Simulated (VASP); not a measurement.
# Sc (Im-3m) in VASP: notebook

Sc is run at these levels: PBEsol; tasks: relaxation of cell and atoms, single point.

Everything below comes from runs of VASP 6.6.1. Logs are shortened: lines on timing, memory, paths and dates and some standing lists are left out, and cuts for length are marked.

### Step 1. The cell of the first run

Symmetry: Im-3m, No. 229, cubic system. Conventional cell: a = 3.627 Å, b = 3.627 Å, c = 3.627 Å, α = 90.00°, β = 90.00°, γ = 90.00°. Sc (site symmetry m-3m) has 14 Sc at 3.14 to 3.63 Å within 4.1 Å.

### Step 2. Relaxation of cell and atoms, PBEsol

The input, INCAR:

```
PREC = Accurate
ENCUT = 600
EDIFF = 1E-7
ISMEAR = 0
SIGMA = 0.1
LREAL = F
LASPH = T
NELM = 80
ALGO = Normal
ISIF = 3
LWAVE = F
LCHARG = F
GGA = PS
IBRION = 2
NSW = 80
EDIFFG = -0.01
```

The input, KPOINTS:

```
regular mesh
0
Gamma
  16 16 16
```

The input, POSCAR:

```
Sc
1.0
   -1.8135954035      1.8135954035      1.8135954035
    1.8135954035     -1.8135954035      1.8135954035
    1.8135954035      1.8135954035     -1.8135954035
Sc
1
Direct
    0.0000000000      0.0000000000      0.0000000000
```

Potentials or basis: VASP PAW PBE potentials, release 64 (Sc_sv).

On the command line:

```bash
> cat potpaw_PBE.64/Sc_sv/POTCAR > POTCAR
> mpirun -np 1 vasp_std > vasp.out
```

OUTCAR:

```text
PREC = Accurate
   ENCUT = 600
   EDIFF = 1E-7
   ISMEAR = 0
   LREAL = F
   LASPH = T
   NELM = 80
   ISIF = 3
   GGA = PS
   IBRION = 2
   NSW = 80
   EDIFFG = -0.01

 ion  position               nearest neighbor table
   1  0.000  0.000  0.000-

  LATTYP: Found a body centered cubic cell.
 ALAT       =     3.6271908070

  Lattice vectors:

 A1 = (  -1.8135954035,   1.8135954035,   1.8135954035)
 A2 = (   1.8135954035,  -1.8135954035,   1.8135954035)
 A3 = (   1.8135954035,   1.8135954035,  -1.8135954035)

Analysis of symmetry for initial positions (statically):
=====================================================================
 Subroutine PRICEL returns:
 Original cell was already a primitive cell.

 Routine SETGRP: Setting up the symmetry group for a
 body centered cubic supercell.

 Subroutine GETGRP returns: Found 48 space group operations
 (whereof 48 operations were pure point group operations)
 out of a pool of 48 trial point group operations.

The static configuration has the point symmetry O_h .

Analysis of symmetry for dynamics (positions and initial velocities):
=====================================================================
 Subroutine PRICEL returns:
 Original cell was already a primitive cell.

 Routine SETGRP: Setting up the symmetry group for a
 body centered cubic supercell.

 Subroutine GETGRP returns: Found 48 space group operations
 (whereof 48 operations were pure point group operations)
 out of a pool of 48 trial point group operations.

The dynamic configuration has the point symmetry O_h .

 Subroutine INISYM returns: Found 48 space group operations
 (whereof 48 operations are pure point group operations),
 and found     1 'primitive' translations

----------------------------------------------------------------------------------------

                                     Primitive cell

  volume of cell :      23.8606

  direct lattice vectors                    reciprocal lattice vectors
    -1.813595403  1.813595403  1.813595403     0.000000000  0.275695450  0.275695450
     1.813595403 -1.813595403  1.813595403     0.275695450  0.000000000  0.275695450
     1.813595403  1.813595403 -1.813595403     0.275695450  0.275695450  0.000000000

  length of vectors
     3.141239383  3.141239383  3.141239383     0.389892244  0.389892244  0.389892244

  position of ions in fractional coordinates (direct lattice)
     0.000000000  0.000000000  0.000000000

  ion indices of the primitive-cell ions
   primitive index   ion index
                 1           1

----------------------------------------------------------------------------------------

 KPOINTS: regular mesh

Automatic generation of k-mesh.
 Grid dimensions read from file:
 generate k-points for:   16   16   16

 Generating k-lattice:

  Cartesian coordinates                     Fractional coordinates (reciprocal lattice)
     0.000000000  0.017230966  0.017230966     0.062500000  0.000000000  0.000000000
     0.017230966  0.000000000  0.017230966     0.000000000  0.062500000  0.000000000
     0.017230966  0.017230966  0.000000000     0.000000000  0.000000000  0.062500000

  Length of vectors
     0.024368265  0.024368265  0.024368265

  Shift w.r.t. Gamma in fractional coordinates (k-lattice)
     0.000000000  0.000000000  0.000000000

 Subroutine IBZKPT returns following result:
 ===========================================

 Found    145 irreducible k-points:

 Following reciprocal coordinates:
[... 41 lines left out ...]
   LASPH  =      T    aspherical Exc in radial PAW
   ENCUT  =  600.0 eV  44.10 Ry    6.64 a.u.   6.27  6.27  6.27*2*pi/ulx,y,z
   NELM   =     80;   NELMIN=  2; NELMDL= -5     # of ELM steps
   EDIFF  = 0.1E-06   stopping-criterion for ELM
   LREAL  =      F    real-space projection
   EDIFFG = -.1E-01   stopping-criterion for IOM
   NSW    =     80    number of steps for IOM
   IBRION =      2    ionic relax: 0-MD 1-quasi-New 2-CG
   NFREE  =      1    steps in history (QN), initial steepest desc. (CG)
   ISIF   =      3    stress and relaxation
   ISYM   =      2    0-nonsym 1-usesym 2-fastsym
   POTIM  = 0.5000    time-step for ionic-motion
   TEBEG  =    0.0;   TEEND  =   0.0 temperature during run
   PSTRESS=    0.0 pullay stress
   NELECT =      11.0000    total number of electrons
   NUPDOWN=      -1.0000    fix difference up-down
   EMIN   =  10.00;   EMAX   =-10.00  energy-range for DOS
   EFERMI =   0.00;   METHOD = LEGACY
   ISMEAR =     0;   SIGMA  =   0.10  broadening in eV -4-tet -1-fermi 0-gaus
   EFERMI_NEDOS =   21; number of points for ismear=-14 and -15
   IALGO  =     38    algorithm
   IMIX   =      4    mixing-type and parameters
     AMIX     =   0.40;   BMIX     =  1.00
     AMIX_MAG =   1.60;   BMIX_MAG =  1.00
  volume/ion in A,a.u.               =      23.86       161.02
  Fermi-wavevector in a.u.,A,eV,Ry     =   1.264674  2.389888 21.761169  1.599401
  Thomas-Fermi vector in A             =   2.397967
   LORBIT       =      0    0 simple, 1 ext, 2 COOP (PROOUT), +10 PAW based schemes
   GGA     = PS    functional components
   LHFCALC =     F    Hartree Fock is set to
   AEXX    =    0.0000 exact exchange contribution
   IVDW    =     0    specifies the selected vdW correction
   LEPSILON=     F    determine dielectric tensor
   LRPA    =     F    only Hartree local field effects (RPA)
 conjugate gradient relaxation of ions
 non-spin polarized calculation
 Gauss-broadening in eV      SIGMA  =   0.10
  energy-cutoff  :      600.00
  volume of cell :       23.86
 maximum number of plane-waves:       811
 NGX is ok and might be reduce to    28
   NGX = 13   NGY = 13   NGZ = 13

--------------------------------------- Ionic step        1  -------------------------------------------

 number of electron      10.9999998 magnetization

 Free energy of the ion-electron system (eV)
  ---------------------------------------------------
  ext. energy  EPLUGINS =         0.00000000
  ---------------------------------------------------
  free energy    TOTEN  =        -6.50030293 eV

  energy without entropy =       -6.48694114  energy(sigma->0) =       -6.49362203

------------------------ aborting loop because EDIFF is reached ----------------------------------------

  FORCE on cell =-STRESS in cart. coord.  units (eV):
  Direction    XX          YY          ZZ          XY          YZ          ZX
  --------------------------------------------------------------------------------------
  -------------------------------------------------------------------------------------
  Total        0.0128190      0.0128190      0.0128190      0.0000000      0.0000000      0.0000000
  in kB        0.8607600      0.8607600      0.8607600      0.0000000      0.0000000      0.0000000
  external PRESSURE =       0.8607600 kB  Pullay stress =       0.0000000 kB

 VOLUME and BASIS-vectors are now :
 -----------------------------------------------------------------------------
  energy-cutoff  :      600.00
  volume of cell :       23.86
      direct lattice vectors                 reciprocal lattice vectors
    -1.813595403  1.813595403  1.813595403     0.000000000  0.275695450  0.275695450
     1.813595403 -1.813595403  1.813595403     0.275695450  0.000000000  0.275695450
     1.813595403  1.813595403 -1.813595403     0.275695450  0.275695450  0.000000000

 POSITION                                       TOTAL-FORCE (eV/Angst)
 -----------------------------------------------------------------------------------
      0.00000      0.00000      0.00000        -0.000000      0.000000     -0.000000
 -----------------------------------------------------------------------------------
    total drift:                                0.000000      0.000000      0.000000

  FREE ENERGIE OF THE ION-ELECTRON SYSTEM (eV)
  ---------------------------------------------------
  free  energy   TOTEN  =        -6.5003029334 eV

  energy  without entropy=       -6.4869411359  energy(sigma->0) =       -6.49362203

--------------------------------------- Ionic step        2  -------------------------------------------

 number of electron      10.9999998 magnetization

 Free energy of the ion-electron system (eV)
  ---------------------------------------------------
  ext. energy  EPLUGINS =         0.00000000
  ---------------------------------------------------
  free energy    TOTEN  =        -6.50031261 eV

  energy without entropy =       -6.48693816  energy(sigma->0) =       -6.49362539

 E-fermi :   3.8715     XC(G=0): -10.1200

 val. band max:        3.8617183307   @ k =   0.3750   0.1250   0.1250
 cond. band min:       3.8769298513   @ k =   0.3750   0.1875   0.0625
 fundamental gap:      0.0152115206
 Fermi energy:         3.8714629134

 k-point     1 :       0.0000    0.0000    0.0000
  band No.  band energies     occupation
      1     -45.4267      2.00000
      2     -23.9024      2.00000
      3     -23.9024      2.00000
      4     -23.9024      2.00000
      5      -1.4356      2.00000
      6       5.3472      0.00000
      7       5.3472      0.00000
      8       5.3472      0.00000
      9       6.8402      0.00000
[... 265 lines left out ...]
 k-point    24 :       0.2500    0.1875    0.0000
  band No.  band energies     occupation
      1     -45.3613      2.00000
      2     -24.2489      2.00000
      3     -24.0435      2.00000
      4     -23.9394      2.00000
      5       1.7245      2.00000
      6       3.9861      0.10505
      7       4.3451      0.00000
      8       6.5720      0.00000
      9       7.1643      0.00000

 [... further k-points ...]
[... 5 lines left out ...]
  --------------------------------------------------------------------------------------
  -------------------------------------------------------------------------------------
  Total       -0.0020612     -0.0020612     -0.0020612      0.0000000     -0.0000000     -0.0000000
  in kB       -0.1381471     -0.1381471     -0.1381471      0.0000000     -0.0000000     -0.0000000
  external PRESSURE =      -0.1381471 kB  Pullay stress =       0.0000000 kB

 VOLUME and BASIS-vectors are now :
 -----------------------------------------------------------------------------
  energy-cutoff  :      600.00
  volume of cell :       23.90
      direct lattice vectors                 reciprocal lattice vectors
    -1.814716968  1.814716968  1.814716968     0.000000000  0.275525059  0.275525059
     1.814716968 -1.814716968  1.814716968     0.275525059  0.000000000  0.275525059
     1.814716968  1.814716968 -1.814716968     0.275525059  0.275525059  0.000000000

 POSITION                                       TOTAL-FORCE (eV/Angst)
 -----------------------------------------------------------------------------------
      1.81472      1.81472      1.81472        -0.000000     -0.000000     -0.000000
 -----------------------------------------------------------------------------------
    total drift:                                0.000000      0.000000      0.000000

  FREE ENERGIE OF THE ION-ELECTRON SYSTEM (eV)
  ---------------------------------------------------
  free  energy   TOTEN  =        -6.5003126145 eV

  energy  without entropy=       -6.4869381614  energy(sigma->0) =       -6.49362539

 reached required accuracy - stopping structural energy minimisation
```

It took 29 s on 1 thread of AMD EPYC 9R45 (Zen 5), shared host; peak memory 0.16 GiB.

Results:

- Free energy: -6.5003 eV
- Relaxed volume: 23.90 Å³/atom
- Relaxed cell: a = 3.143 Å, b = 3.143 Å, c = 3.143 Å, α = 109.47°, β = 109.47°, γ = 109.47°
- Space group after relaxing (to 0.05 Å): Im-3m (No. 229)
- Energy gained by relaxing: 0.0 meV/atom
- Ionic steps: 2
- Pressure after relaxing: 0.0 GPa

Final structure:
```cif
data_structure
_symmetry_space_group_name_H-M 'P 1'
_symmetry_Int_Tables_number 1
_cell_length_a 3.1432
_cell_length_b 3.1432
_cell_length_c 3.1432
_cell_angle_alpha 109.471
_cell_angle_beta 109.471
_cell_angle_gamma 109.471
_cell_volume 23.90
loop_
_atom_site_label
_atom_site_type_symbol
_atom_site_fract_x
_atom_site_fract_y
_atom_site_fract_z
_atom_site_occupancy
Sc1 Sc 0.00000 0.00000 0.00000 1
```

Levels at points of the mesh, in eV from the Fermi level:
```csv
k point,band 1,band 2,band 3,band 4,band 5,band 6,band 7,band 8,band 9
"(0.00, 0.00, 0.00)",-49.30,-27.77,-27.77,-27.77,-5.31,1.48,1.48,1.48,2.97
"(0.50, 0.00, 0.00)",-49.22,-28.22,-27.92,-27.78,-1.84,0.25,0.52,2.94,3.29
"(0.50, 0.50, 0.50)",-49.17,-28.08,-28.08,-28.08,-1.29,-1.29,4.01,4.01,4.01
```

Caveat: the PAW data sets were made with another functional, which shifts forces and pressure a little.

[end of part 1 of 2]
